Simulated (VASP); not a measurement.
A run of VASP 6.6.1 is set up as follows.

INCAR

```
PREC = Accurate
ENCUT = 500
EDIFF = 1E-6
ISMEAR = 1
SIGMA = 0.15
LREAL = False
LASPH = True
NELM = 120
ALGO = Normal
ISIF = 2
LWAVE = False
LCHARG = False
GGA = PS
NBANDS = 9
GGA_COMPAT = False
```

The input KPOINTS:

```
Automatic mesh
0
Gamma
  4 4 6
```

The input POSCAR:

```
S
1.0
    3.7219010000     -2.9995530000      0.0000000000
    3.7219010000      2.9995530000      0.0000000000
   -1.3495300000      0.0000000000      3.0699800000
S
1
Direct
    0.8937950000      0.1062050000      0.5000000000
```

Potentials or basis: VASP PAW PBE potentials, release 64 (S).

The run is started by

```sh
$ cat potpaw_PBE.64/S/POTCAR > POTCAR
$ mpirun -np 1 vasp_std > vasp.out
```

Estimate the pressure.

-4.2 GPa.

Estimate the band gap on the k mesh.

zero (band 3 reaches -3.87 eV, above the bottom of band 4 at -4.13 eV).

Stress tensor (GPa, compression positive):
```
-2.40  0.00  4.13
 0.00 -0.42  0.00
 4.13  0.00 -9.64
```

Caveat: the PAW data sets were made with another functional, which shifts forces and pressure a little.

Cost: the PBEsol single point behind this took 6.8 s of wall time on one MPI rank of Intel Xeon 6975P-C (Granite Rapids). The host was shared with other jobs.
